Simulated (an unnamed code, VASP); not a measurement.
## One calculation of CuI, two programs

POSCAR

```
CuI
1.0
    3.0418141384      3.0418141384      0.0000000000
   -3.0418141384      3.0418141384      0.0000000000
    0.0000000000      3.0418141384      2.9714253042
Cu I
1 1
Direct
    0.7500000000      0.2500000000      0.5000000000
    0.0000000000      0.0000000000      0.0000000000
```

File INCAR.step1:

```
ALGO     = Normal         # electronic algorithm
EDIFF    = 1E-4           # SCF threshold, eV
ENCUT    = 520            # plane-wave cutoff, eV
GGA      = PE             # functional
ISMEAR   = 0              # smearing method
LASPH    = True           # aspherical terms in the spheres
LCHARG   = False          # write CHGCAR
LREAL    = False          # projectors in reciprocal space
LWAVE    = True           # write WAVECAR
NBANDS   = 16             # bands
NELM     = 80             # most SCF steps
PREC     = Accurate       # precision mode
SIGMA    = 0.01           # smearing width, eV
```

The input INCAR.step2:

```
ALGO     = Normal         # electronic algorithm
EDIFF    = 1E-6           # SCF threshold, eV
ENCUT    = 520            # plane-wave cutoff, eV
ISIF     = 2              # what is computed and relaxed
ISMEAR   = 0              # smearing method
ISTART   = 1            
LASPH    = True           # aspherical terms in the spheres
LCHARG   = True           # write CHGCAR
LELF     = True           # ELF
LMIXTAU  = True         
LREAL    = False          # projectors in reciprocal space
LVHAR    = True         
LWAVE    = False          # write WAVECAR
METAGGA  = R2SCAN         # meta-GGA
NBANDS   = 16             # bands
NELM     = 80             # most SCF steps
PREC     = Accurate       # precision mode
SIGMA    = 0.01           # smearing width, eV
```

The input KPOINTS:

```
k-points
0
Gamma
  6 6 6
```

Input for the unnamed code:

```yaml
crystal:
  lattice:
    - [3.04181413841, 3.04181413841, 0.0]
    - [-3.04181413841, 3.04181413841, 0.0]
    - [0.0, 3.04181413841, 2.9714253042]
  atoms:
    - { symbol: Cu, position: [0.75, 0.25, 0.5] }
    - { symbol: I, position: [0.0, 0.0, 0.0] }
kpoints:
  mp_grid: { grid: [6, 6, 6] }
scf:
  occupations: { method: fixed }
  convergence: { dr2_threshold: 1.0e-10 }
hamiltonian:
  xc: r2scan
  pseudopotentials: { kind: paw }
output:
  forces: true
  stress: true
  eigenstates:
    kpoints:
      - [0.0, 0.0, 0.0]
      - [-0.5, -0.5, -0.5]
      - [-0.5, 0.5, 0.0]
      - [0.0, 0.0, -0.5]
      - [0.0, -0.5, -0.5]
      - [0.0, 0.5, 0.0]
      - [-0.5, 0.0, 0.0]
      - [-0.5, 0.0, -0.5]
  eigenvalues: true
```

Change from the starting cell: film at in-plane strain +0.01.

Alike in both runs: task single point; functional r2SCAN; k mesh 6 × 6 × 6; no spin polarisation.

```csv
,VASP,unnamed code
version,VASP 6.6.1,unnamed code
potentials or method,"VASP PAW PBE potentials, release 64 (Cu, I)","PAW with the unnamed code's default frozen-core files, scalar-relativistic"
plane-wave cutoff (eV),520,500
occupations,"gaussian, width 0.01 eV",fixed
valence electrons in the cell,18,36
```

```csv
,VASP,unnamed code,unnamed code less VASP
gap on the k mesh at the Fermi level (eV),1.63,1.62,-0.004
pressure (GPa),-0.3,-0.3,+0.03
"traceless stress, the component that is largest in VASP (GPa)",0.27,0.27,+0.007
```

VASP's potentials were made for PBE, not for r2SCAN. VASP's potentials hold 18 valence electrons a cell and the unnamed code's 36, so a difference there can come from the potentials and not from the codes.

Spin-orbit coupling is off throughout.

Time and hardware:

- unnamed code: 14 s of wall time on 1 thread of an Arm Neoverse V2, started by `dft run input.yaml --threads 1 --pin off --max-ram 3072MiB --backend cpu --events-out ev --progress --plain --runs-dir out`.

Each run was timed once on a host shared with other jobs, which can slow it. A time includes anything else that the run computed. The unnamed code was a development build. These times show the scale of the cost.
